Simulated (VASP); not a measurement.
# PtSe2 (Fm-3m) in VASP: settings compared

The runs below take PtSe2 through single point, with r2SCAN, r2SCAN+D4.

Everything below comes from runs of VASP 6.6.1. Logs are shortened: lines on timing, memory, paths and dates and some standing lists are left out, and cuts for length are marked.

### Step 1. The cell of the first run

The structure is cubic, space group Fm-3m (No. 225). The conventional cell has a = 6.262 Å, b = 6.262 Å, c = 6.262 Å, α = 90.00°, β = 90.00°, γ = 90.00°. Pt (site symmetry m-3m) has 8 Se at 2.71 Å within 3.6 Å. Within 3.6 Å of Se (site symmetry -43m) lie 4 Pt at 2.71 Å and 6 Se at 3.13 Å.

### Step 2. Single point, r2SCAN

Contents of POSCAR:

```
PtSe2
1.0
    0.0000000000      3.1308957809      3.1308957809
    3.1308957809      0.0000000000      3.1308957809
    3.1308957809      3.1308957809      0.0000000000
Pt Se
1 2
Direct
    0.0000000000      0.0000000000      0.0000000000
    0.2500000000      0.2500000000      0.2500000000
    0.7500000000      0.7500000000      0.7500000000
```

Contents of INCAR.step1:

```
SYSTEM = PtSe2
ALGO = Normal ; EDIFF = 1E-5
ENCUT = 550 ; GGA = PE
GGA_COMPAT = .FALSE. ; ISMEAR = -1
LASPH = .TRUE. ; LCHARG = .FALSE.
LREAL = .FALSE. ; LWAVE = .TRUE.
NBANDS = 18 ; NELM = 120
PREC = Accurate ; SIGMA = 0.02
```

Contents of INCAR.step2:

```
SYSTEM = PtSe2
ALGO = Normal ; EDIFF = 1E-6
ENCUT = 550 ; GGA_COMPAT = .FALSE.
ISIF = 2 ; ISMEAR = -1
ISTART = 1 ; LASPH = .TRUE.
LCHARG = .FALSE. ; LMIXTAU = .TRUE.
LREAL = .FALSE. ; LWAVE = .FALSE.
METAGGA = R2SCAN ; NBANDS = 18
NELM = 120 ; PREC = Accurate
SIGMA = 0.02
```

Contents of KPOINTS:

```
k-points
0
G
  6 6 6
  0 0 0
```

Potentials or basis: VASP PAW PBE potentials, release 64 (Pt, Se).

Command:

```bash
cat potpaw_PBE.64/Pt/POTCAR potpaw_PBE.64/Se/POTCAR > POTCAR
cp INCAR.step1 INCAR
mpirun -np 1 vasp_std > vasp.out
cp INCAR.step2 INCAR
mpirun -np 1 vasp_std > vasp.out
```

OUTCAR:

```text
SYSTEM = PtSe2
   EDIFF = 1E-6
   ENCUT = 550
   ISIF = 2
   ISMEAR = -1
   ISTART = 1
   LASPH = .TRUE.
   LREAL = .FALSE.
   METAGGA = R2SCAN
   NELM = 120
   PREC = Accurate

 ion  position               nearest neighbor table
   1  0.000  0.000  0.000-   3 2.71   3 2.71   3 2.71   2 2.71   3 2.71   2 2.71   2 2.71   2 2.71

   2  0.250  0.250  0.250-   1 2.71   1 2.71   1 2.71   1 2.71
   3  0.750  0.750  0.750-   1 2.71   1 2.71   1 2.71   1 2.71

  LATTYP: Found a face centered cubic cell.
 ALAT       =     6.2617915618

  Lattice vectors:

 A1 = (   0.0000000000,   3.1308957809,   3.1308957809)
 A2 = (   3.1308957809,   0.0000000000,   3.1308957809)
 A3 = (   3.1308957809,   3.1308957809,   0.0000000000)

Analysis of symmetry for initial positions (statically):
=====================================================================
 Subroutine PRICEL returns:
 Original cell was already a primitive cell.

 Routine SETGRP: Setting up the symmetry group for a
 face centered cubic supercell.

 Subroutine GETGRP returns: Found 48 space group operations
 (whereof 48 operations were pure point group operations)
 out of a pool of 48 trial point group operations.

The static configuration has the point symmetry O_h .

Analysis of symmetry for dynamics (positions and initial velocities):
=====================================================================
 Subroutine PRICEL returns:
 Original cell was already a primitive cell.

 Routine SETGRP: Setting up the symmetry group for a
 face centered cubic supercell.

 Subroutine GETGRP returns: Found 48 space group operations
 (whereof 48 operations were pure point group operations)
 out of a pool of 48 trial point group operations.

The dynamic configuration has the point symmetry O_h .

 Subroutine INISYM returns: Found 48 space group operations
 (whereof 48 operations are pure point group operations),
 and found     1 'primitive' translations

----------------------------------------------------------------------------------------

                                     Primitive cell

  volume of cell :      61.3813

  direct lattice vectors                    reciprocal lattice vectors
     0.000000000  3.130895781  3.130895781    -0.159698704  0.159698704  0.159698704
     3.130895781  0.000000000  3.130895781     0.159698704 -0.159698704  0.159698704
     3.130895781  3.130895781  0.000000000     0.159698704  0.159698704 -0.159698704

  length of vectors
     4.427755276  4.427755276  4.427755276     0.276606270  0.276606270  0.276606270

  position of ions in fractional coordinates (direct lattice)
     0.000000000  0.000000000  0.000000000
     0.250000000  0.250000000  0.250000000
     0.750000000  0.750000000  0.750000000

  ion indices of the primitive-cell ions
   primitive index   ion index
                 1           1
                 2           2
                 3           3

----------------------------------------------------------------------------------------

 KPOINTS: k-points

Automatic generation of k-mesh.
 Grid dimensions read from file:
 generate k-points for:    6    6    6

 Generating k-lattice:

  Cartesian coordinates                     Fractional coordinates (reciprocal lattice)
    -0.026616451  0.026616451  0.026616451     0.166666667  0.000000000  0.000000000
     0.026616451 -0.026616451  0.026616451     0.000000000  0.166666667  0.000000000
     0.026616451  0.026616451 -0.026616451     0.000000000  0.000000000  0.166666667

  Length of vectors
     0.046101045  0.046101045  0.046101045

  Shift w.r.t. Gamma in fractional coordinates (k-lattice)
     0.000000000  0.000000000  0.000000000

 Subroutine IBZKPT returns following result:
 ===========================================

 Found     16 irreducible k-points:

 Following reciprocal coordinates:
            Coordinates               Weight
  0.000000  0.000000  0.000000      1.000000
  0.166667  0.000000  0.000000      8.000000
  0.333333  0.000000  0.000000      8.000000
  0.500000  0.000000  0.000000      4.000000
  0.166667  0.166667  0.000000      6.000000
  0.333333  0.166667  0.000000     24.000000
[... 8 lines left out ...]
 -0.333333  0.333333  0.166667     24.000000
 -0.333333  0.500000  0.166667     12.000000
   k-points           NKPTS =     16   k-points in BZ     NKDIM =     16   number of bands    NBANDS=     18
   number of dos      NEDOS =    301   number of ions     NIONS =      3
   total plane-waves  NPLWV =  46656
   dimension x,y,z NGX =    36 NGY =   36 NGZ =   36
   dimension x,y,z NGXF=    72 NGYF=   72 NGZF=   72
   ions per type =               1   2
   NGX,Y,Z   is equivalent  to a cutoff of  13.52, 13.52, 13.52 a.u.
   NGXF,Y,Z  is equivalent  to a cutoff of  27.03, 27.03, 27.03 a.u.
 SYSTEM =  PtSe2
   PREC   = accura    normal or accurate (medium, high low for compatibility)
   ISTART =      1    job   : 0-new  1-cont  2-samecut
   ICHARG =      0    charge: 1-file 2-atom 10-const
   ISPIN  =      1    spin polarized calculation?
   LNONCOLLINEAR =      F non collinear calculations
   LSORBIT =      F    spin-orbit coupling
   LASPH  =      T    aspherical Exc in radial PAW
   ENCUT  =  550.0 eV  40.42 Ry    6.36 a.u.   8.47  8.47  8.47*2*pi/ulx,y,z
   NELM   =    120;   NELMIN=  2; NELMDL=  0     # of ELM steps
   EDIFF  = 0.1E-05   stopping-criterion for ELM
   LREAL  =      F    real-space projection
   EDIFFG = 0.1E-04   stopping-criterion for IOM
   NSW    =      0    number of steps for IOM
   IBRION =     -1    ionic relax: 0-MD 1-quasi-New 2-CG
   NFREE  =      0    steps in history (QN), initial steepest desc. (CG)
   ISIF   =      2    stress and relaxation
   ISYM   =      2    0-nonsym 1-usesym 2-fastsym
   POTIM  = 0.5000    time-step for ionic-motion
   TEBEG  =    0.0;   TEEND  =   0.0 temperature during run
   PSTRESS=    0.0 pullay stress
   NELECT =      22.0000    total number of electrons
   NUPDOWN=      -1.0000    fix difference up-down
   EMIN   =  10.00;   EMAX   =-10.00  energy-range for DOS
   EFERMI =   0.00;   METHOD = LEGACY
   ISMEAR =    -1;   SIGMA  =   0.02  broadening in eV -4-tet -1-fermi 0-gaus
   EFERMI_NEDOS =   21; number of points for ismear=-14 and -15
   IALGO  =     38    algorithm
   IMIX   =      4    mixing-type and parameters
     AMIX     =   0.40;   BMIX     =  1.00
     AMIX_MAG =   1.60;   BMIX_MAG =  1.00
  volume/ion in A,a.u.               =      20.46       138.07
  Fermi-wavevector in a.u.,A,eV,Ry     =   1.162886  2.197536 18.399209  1.352304
  Thomas-Fermi vector in A             =   2.299442
   LORBIT       =      0    0 simple, 1 ext, 2 COOP (PROOUT), +10 PAW based schemes
   METAGGA = R2SCAN    functional components
   LHFCALC =     F    Hartree Fock is set to
   AEXX    =    0.0000 exact exchange contribution
   IVDW    =     0    specifies the selected vdW correction
   LEPSILON=     F    determine dielectric tensor
   LRPA    =     F    only Hartree local field effects (RPA)
 non-spin polarized calculation
  energy-cutoff  :      550.00
  volume of cell :       61.38
 maximum number of plane-waves:      1820
 NGX is ok and might be reduce to    36

 number of electron      22.0000000 magnetization

 Free energy of the ion-electron system (eV)
  ---------------------------------------------------
  ext. energy  EPLUGINS =         0.00000000
  ---------------------------------------------------
  free energy    TOTEN  =       -79.62823864 eV

  energy without entropy =      -79.62289684  energy(sigma->0) =      -79.62556774

 E-fermi :   6.7862     XC(G=0): -11.3361

 val. band max:        6.7727355620   @ k =   0.1667   0.0000   0.0000
 cond. band min:       6.8163213075   @ k =   0.1667   0.1667   0.0000
 fundamental gap:      0.0435857455
 Fermi energy:         6.7862032291

 k-point     1 :       0.0000    0.0000    0.0000
  band No.  band energies     occupation
      1     -10.0874      2.00000
      2      -5.9563      2.00000
      3      -0.3823      2.00000
      4      -0.3823      2.00000
      5      -0.3823      2.00000
      6       2.6178      2.00000
[... 10 lines left out ...]
     17      10.2852      0.00000
     18      14.3445      0.00000

 k-point     2 :       0.1667    0.0000    0.0000
  band No.  band energies     occupation
      1      -9.8451      2.00000
      2      -6.3847      2.00000
      3      -0.2188      2.00000
      4      -0.2188      2.00000
      5       0.3264      2.00000
      6       2.4559      2.00000
[... 10 lines left out ...]
     17      11.6684      0.00000
     18      15.5753      0.00000

 k-point     3 :       0.3333    0.0000    0.0000
  band No.  band energies     occupation
      1      -9.1845      2.00000
      2      -7.2621      2.00000
      3       0.1492      2.00000
      4       0.1492      2.00000
      5       1.6452      2.00000
      6       1.8359      2.00000
[... 10 lines left out ...]
     17      13.7293      0.00000
     18      17.1578      0.00000

 k-point     4 :       0.5000    0.0000    0.0000
  band No.  band energies     occupation
      1      -8.4320      2.00000
      2      -8.0688      2.00000
      3       0.3492      2.00000
      4       0.3492      2.00000
      5       0.8866      2.00000
      6       2.7598      2.00000
[... 207 lines left out ...]
      4      -0.1876      2.00000
      5       0.6478      2.00000
      6       1.8610      2.00000
[... 10 lines left out ...]
     17      15.0951      0.00000
     18      15.8585      0.00000

 k-point    15 :      -0.3333    0.3333    0.1667
  band No.  band energies     occupation
      1      -8.1375      2.00000
      2      -8.0375      2.00000
      3      -0.9116      2.00000
      4      -0.3173      2.00000
      5       1.0359      2.00000
      6       1.6857      2.00000
[... 10 lines left out ...]
     17      15.6275      0.00000
     18      16.1573      0.00000

 k-point    16 :      -0.3333    0.5000    0.1667
  band No.  band energies     occupation
      1      -8.2423      2.00000
      2      -7.7896      2.00000
      3      -1.5349      2.00000
      4      -0.1525      2.00000
      5       1.1670      2.00000
      6       1.7206      2.00000
[... 10 lines left out ...]
     17      15.7681      0.00000
     18      16.7567      0.00000

------------------------ aborting loop because EDIFF is reached ----------------------------------------

  FORCE on cell =-STRESS in cart. coord.  units (eV):
  Direction    XX          YY          ZZ          XY          YZ          ZX
  --------------------------------------------------------------------------------------
  -------------------------------------------------------------------------------------
  Total       -0.0046729     -0.0046729     -0.0046729     -0.0000000     -0.0000000      0.0000000
  in kB       -0.1219712     -0.1219712     -0.1219712     -0.0000000     -0.0000000      0.0000000
  external PRESSURE =      -0.1219712 kB  Pullay stress =       0.0000000 kB

 VOLUME and BASIS-vectors are now :
 -----------------------------------------------------------------------------
  energy-cutoff  :      550.00
  volume of cell :       61.38
      direct lattice vectors                 reciprocal lattice vectors
     0.000000000  3.130895781  3.130895781    -0.159698704  0.159698704  0.159698704
     3.130895781  0.000000000  3.130895781     0.159698704 -0.159698704  0.159698704
     3.130895781  3.130895781  0.000000000     0.159698704  0.159698704 -0.159698704

 POSITION                                       TOTAL-FORCE (eV/Angst)
 -----------------------------------------------------------------------------------
      0.00000      0.00000      0.00000         0.000000      0.000000      0.000000
      1.56545      1.56545      1.56545        -0.000000     -0.000000     -0.000000
      4.69634      4.69634      4.69634         0.000000      0.000000      0.000000
 -----------------------------------------------------------------------------------
    total drift:                               -0.000000      0.000000      0.000000

  FREE ENERGIE OF THE ION-ELECTRON SYSTEM (eV)
  ---------------------------------------------------
  free  energy   TOTEN  =       -79.6282386363 eV

  energy  without entropy=      -79.6228968386  energy(sigma->0) =      -79.62556774
```

Wall time 1.7 min (1 thread of Intel Xeon 8481C, shared host); peak memory 0.22 GiB.

What came out:

```yaml
Free_energy: -79.6282 eV
Pressure: 0.0 GPa
Band_gap_on_the_k_mesh: zero (bands 11 and 12 overlap by 0.41 eV)
```

Levels at points of the mesh, in eV from the Fermi level:
```tsv
k point	band 7	band 8	band 9	band 10	band 11	band 12	band 13	band 14	band 15	band 16
(0.00, 0.00, 0.00)	-4.17	-1.46	-1.46	-1.46	0.04	0.04	0.04	1.96	3.50	3.50
(0.50, 0.00, 0.00)	-4.03	-3.98	-3.98	-3.89	-2.61	0.16	0.16	4.63	6.47	7.53
(0.50, 0.50, 0.00)	-4.93	-4.07	-3.83	-2.81	0.40	1.30	1.30	1.86	6.90	7.53
```

Caveat: the structure was generated, so it needn't be the stable form of PtSe2; the PAW data sets were made with another functional, which shifts forces and pressure a little; spin-orbit coupling is left out, which moves the levels of the heavy elements.

### Step 3. Single point, r2SCAN

POSCAR is that of step 2.

Contents of INCAR.step1:

```
SYSTEM = PtSe2
  PREC = Accurate
  ENCUT = 550
  ISMEAR = 1
  SIGMA = 0.5
  LREAL = .False.
  LASPH = .True.
  NELM = 120
  NBANDS = 18
  GGA = PE
  ALGO = Normal
  EDIFF = 1E-5
  LWAVE = .True.
  LCHARG = .False.
  GGA_COMPAT = .False.
```

Contents of INCAR.step2:

```
SYSTEM = PtSe2
  PREC = Accurate
  ENCUT = 550
  EDIFF = 1E-6
  ISMEAR = 1
  SIGMA = 0.5
  LREAL = .False.
  LASPH = .True.
  NELM = 120
  ALGO = Normal
  ISIF = 2
  LWAVE = .False.
  LCHARG = .True.
  METAGGA = R2SCAN
  LMIXTAU = .True.
  LELF = .True.
  LVHAR = .True.
  NBANDS = 18
  ISTART = 1
  GGA_COMPAT = .False.
```

Contents of KPOINTS:

```
regular mesh
0
Gamma
  6 6 6
  0 0 0
```

Potentials or basis: VASP PAW PBE potentials, release 64 (Pt, Se).

Command:

```bash
cat potpaw_PBE.64/Pt/POTCAR potpaw_PBE.64/Se/POTCAR > POTCAR
cp INCAR.step1 INCAR
mpirun -np 1 vasp_std > vasp.out
cp INCAR.step2 INCAR
mpirun -np 1 vasp_std > vasp.out
```

Wall time 1.9 min (1 thread of Intel Xeon 8481C, shared host); peak memory 0.21 GiB.

Results (log left out):

```
Free energy            : -79.6389 eV
Pressure               : 0.0 GPa
Band gap on the k mesh : zero (bands 11 and 12 overlap by 0.39 eV)
```

Levels at points of the mesh, in eV from the Fermi level:
```tsv
k point	band 9	band 10	band 11	band 12	band 13	band 14
(0.00, 0.00, 0.00)	-1.33	-1.33	0.19	0.19	0.19	2.10
(0.50, 0.00, 0.00)	-3.85	-3.76	-2.46	0.30	0.30	4.77
(0.50, 0.50, 0.00)	-3.67	-2.65	0.53	1.43	1.43	2.01
```

Caveat: the structure was generated, so it needn't be the stable form of PtSe2; the PAW data sets were made with another functional, which shifts forces and pressure a little; spin-orbit coupling is left out, which moves the levels of the heavy elements.

### Step 4. Single point, r2SCAN+D4

POSCAR is that of step 3.

Contents of INCAR.step1:

```
SYSTEM = PtSe2
ALGO = Normal
EDIFF = 1E-5
ENCUT = 550
GGA = PE
GGA_COMPAT = .FALSE.
ISMEAR = -1
LASPH = .TRUE.
LCHARG = .FALSE.
LREAL = .FALSE.
LWAVE = .TRUE.
NBANDS = 18
NELM = 120
PREC = Accurate
SIGMA = 0.02
```

Contents of INCAR.step2:

```
SYSTEM = PtSe2
ALGO = Normal
EDIFF = 1E-6
ENCUT = 550
GGA_COMPAT = .FALSE.
ISIF = 2
ISMEAR = -1
ISTART = 1
IVDW = 13
LASPH = .TRUE.
LCHARG = .FALSE.
LMIXTAU = .TRUE.
LREAL = .FALSE.
LWAVE = .FALSE.
METAGGA = R2SCAN
NBANDS = 18
NELM = 120
PREC = Accurate
SIGMA = 0.02
VDW_A1 = 0.51559235
VDW_A2 = 5.77342911
VDW_S6 = 1.0
VDW_S8 = 0.6018749
```

Contents of KPOINTS:

```
k-points
0
G
  6 6 6
  0 0 0
```

Command:

```bash
cat potpaw_PBE.64/Pt/POTCAR potpaw_PBE.64/Se/POTCAR > POTCAR
cp INCAR.step1 INCAR
mpirun -np 1 vasp_std > vasp.out
cp INCAR.step2 INCAR
mpirun -np 1 vasp_std > vasp.out
```

Wall time 79 s (1 thread of Intel Xeon (Emerald Rapids), shared host); peak memory 0.21 GiB.

The run converged. Its results:

- Free energy: -80.1539 eV
- Pressure: -1.3 GPa
- Band gap on the k mesh: zero (bands 11 and 12 overlap by 0.41 eV)
- Dispersion energy per atom: -0.175 eV

Levels at points of the mesh, in eV from the Fermi level:
```
           k point  band 9  band 10  band 11  band 12  band 13  band 14
(0.00, 0.00, 0.00)   -1.46    -1.46     0.04     0.04     0.04     1.96
(0.50, 0.00, 0.00)   -3.98    -3.89    -2.61     0.16     0.16     4.63
(0.50, 0.50, 0.00)   -3.83    -2.81     0.40     1.30     1.30     1.86
```

Caveat: the structure was generated, so it needn't be the stable form of PtSe2; the PAW data sets were made with another functional, which shifts forces and pressure a little; spin-orbit coupling is left out, which moves the levels of the heavy elements.

### Step 5. Overview

| level | smearing | gap on the mesh (eV) | pressure (GPa) |
| --- | --- | --- | --- |
| r2SCAN | fermi-dirac 0.02 eV | none | 0.0 |
| r2SCAN | methfessel-paxton 0.5 eV | none | 0.0 |
| r2SCAN+D4 | fermi-dirac 0.02 eV | none | -1.3 |

Alike in all rows: task single point; potentials or basis VASP PAW PBE potentials, release 64 (Pt, Se); no spin polarisation; cell as given; k mesh 6 × 6 × 6; cutoff (eV) 550.

The pressure there spans -1.3 GPa (r2SCAN+D4) to 0.0 GPa (r2SCAN); a positive pressure means that this level wants a larger cell, a negative one a smaller.

Caveats: the structure was generated, so it needn't be the stable form of PtSe2; the PAW data sets were made with another functional, which shifts forces and pressure a little; spin-orbit coupling is left out, which moves the levels of the heavy elements.

Total energies depend on the potentials used, so only differences within one code and one set of settings carry meaning.

The gap in the log of VASP goes by the Fermi energy; the results here count the filled bands.